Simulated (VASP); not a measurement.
Write the native input for VASP 6.6.1 that does the following.

```
Task                   : single point
Functional             : PBE
Potentials or basis    : VASP PAW PBE potentials, release 64 (K_sv, S)
Cutoff                 : 500 eV
k mesh                 : 6 × 6 × 6
Occupations            : fermi-dirac, width 0.05 eV
Spin                   : no spin polarisation
Dipole correction      : no
Further INCAR settings : ALGO = Normal; EDIFF = 1e-06; NBANDS = 19
```

The structure of K2S lies in POSCAR:

```
K2S
1.0
    0.0000000000      3.7314894447      3.7314894447
    3.7314894447      0.0000000000      3.7314894447
    3.7314894447      3.7314894447      0.0000000000
K S
2 1
Direct
    0.2500000000      0.2500000000      0.2500000000
    0.7500000000      0.7500000000      0.7500000000
    0.0000000000      0.0000000000      0.0000000000
```

The input as run:

INCAR

```
SYSTEM = K2S
ALGO = Normal ; EDIFF = 1E-6
ENCUT = 500 ; GGA = PE
GGA_COMPAT = .False. ; ISIF = 2
ISMEAR = -1 ; LASPH = .True.
LCHARG = .False. ; LREAL = .False.
LWAVE = .False. ; NBANDS = 19
NELM = 120 ; PREC = Accurate
SIGMA = 0.05
```

KPOINTS

```
k-points
0
Gamma
  6 6 6
  0 0 0
```

Potentials or basis: VASP PAW PBE potentials, release 64 (K_sv, S).

The run is started by

```console
$ cat potpaw_PBE.64/K_sv/POTCAR potpaw_PBE.64/S/POTCAR > POTCAR
$ mpirun -np 1 vasp_std > vasp.out
```

Results of the run:

```
Pressure               : 0.0 GPa
Band gap on the k mesh : 2.32 eV (least direct gap 2.49 eV)
```

Wall time 54 s on 1 thread of Intel Xeon 8259CL (shared host), peak memory 0.24 GiB.
